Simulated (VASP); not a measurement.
Input of a VASP 6.6.1 run:

Contents of INCAR:

```
SYSTEM = AlAs
PREC = Accurate
ENCUT = 400
EDIFF = 1E-6
ISMEAR = 0
SIGMA = 0.05
LREAL = .FALSE.
LASPH = .TRUE.
NELM = 120
ALGO = Normal
ISIF = 2
LWAVE = .FALSE.
LCHARG = .FALSE.
LDIPOL = .TRUE.
IDIPOL = 3
DIPOL = 0.5 0.5 0.242
GGA = PE
IVDW = 12
NBANDS = 11
GGA_COMPAT = .FALSE.
NELMDL = -8
```

File KPOINTS:

```
regular mesh
0
G
  9 9 1
  0 0 0
```

POSCAR

```
AlAs
1.0
    4.0381638224      0.0000000000      0.0000000000
   -2.0190819112      3.4971524548      0.0000000000
    0.0000000000      0.0000000000     17.4586387598
Al As
1 1
Direct
    0.3333333333      0.6666666667      0.2553829552
    0.6666666667      0.3333333333      0.2291129369
```

Potentials or basis: VASP PAW PBE potentials, release 64 (Al, As).

Command:

```sh
$ cat potpaw_PBE.64/Al/POTCAR potpaw_PBE.64/As/POTCAR > POTCAR
$ mpirun -np 1 vasp_std > vasp.out
```

Problem. Predict the dispersion energy per atom.

Solution. -0.132 eV.

Problem. What does it give for the band gap on the k mesh?

Solution. 1.80 eV, indirect (least direct gap 2.15 eV).

Forces on the atoms (eV/Å):
```
Al   0.000  0.000  0.003
As   0.000  0.000 -0.003
```

The PBE+D3(BJ) single point behind this (2 atoms in its input) took 75 s of wall time on one MPI rank of AMD EPYC 7R43 (Zen 3). The host was shared with other jobs.
